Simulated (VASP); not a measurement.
A run of VASP 6.6.1:

File POSCAR:

```
GaN
1.0
    3.1741876638      0.0000000000      0.0000000000
   -1.5870938319      2.7489271532      0.0000000000
    0.0000000000      0.0000000000     21.3400000000
Ga N
1 1
Direct
    0.0000000000      0.0000000000      0.6482496257
    0.3333333333      0.6666666667      0.6488224929
```

INCAR.step1

```
SYSTEM = GaN
  PREC = Accurate
  ENCUT = 580
  ISMEAR = 0
  SIGMA = 0.04
  LREAL = .False.
  LASPH = .True.
  NELM = 120
  LDIPOL = .True.
  IDIPOL = 3
  DIPOL = 0.5 0.5 0.649
  NBANDS = 16
  GGA = PE
  ALGO = Normal
  EDIFF = 1E-5
  LWAVE = .True.
  LCHARG = .False.
  GGA_COMPAT = .False.
  NELMDL = -8
```

INCAR.step2

```
SYSTEM = GaN
  PREC = Accurate
  ENCUT = 580
  EDIFF = 1E-6
  ISMEAR = 0
  SIGMA = 0.04
  LREAL = .False.
  LASPH = .True.
  NELM = 120
  ALGO = Normal
  ISIF = 2
  LWAVE = .False.
  LCHARG = .True.
  LDIPOL = .True.
  IDIPOL = 3
  DIPOL = 0.5 0.5 0.649
  METAGGA = R2SCAN
  LMIXTAU = .True.
  LUSE_VDW = .True.
  IVDW_NL = 2
  BPARAM = 11.95
  CPARAM = 0.0093
  LELF = .True.
  LVHAR = .True.
  LVACPOTAV = .True.
  NBANDS = 16
  ISTART = 1
  GGA_COMPAT = .False.
```

File KPOINTS:

```
Automatic mesh
0
Gamma
  12 12 1
  0 0 0
```

Potentials or basis: VASP PAW PBE potentials, release 64 (Ga_d, N).

The run is started by

```console
$ cat potpaw_PBE.64/Ga_d/POTCAR potpaw_PBE.64/N/POTCAR > POTCAR
$ cp INCAR.step1 INCAR
$ mpirun -np 1 vasp_std > vasp.out
$ cp INCAR.step2 INCAR
$ mpirun -np 1 vasp_std > vasp.out
```

Hardware: 1 thread of AMD EPYC 7R43 64-Core Processor (Zen 3), with other jobs on the host.

Q: How long does it take, and how much memory?

A: Run time: 10 min on 1 thread of AMD EPYC 7R43 64-Core Processor (Zen 3), on a shared host, peak memory 0.81 GiB. Counts: k points 19.
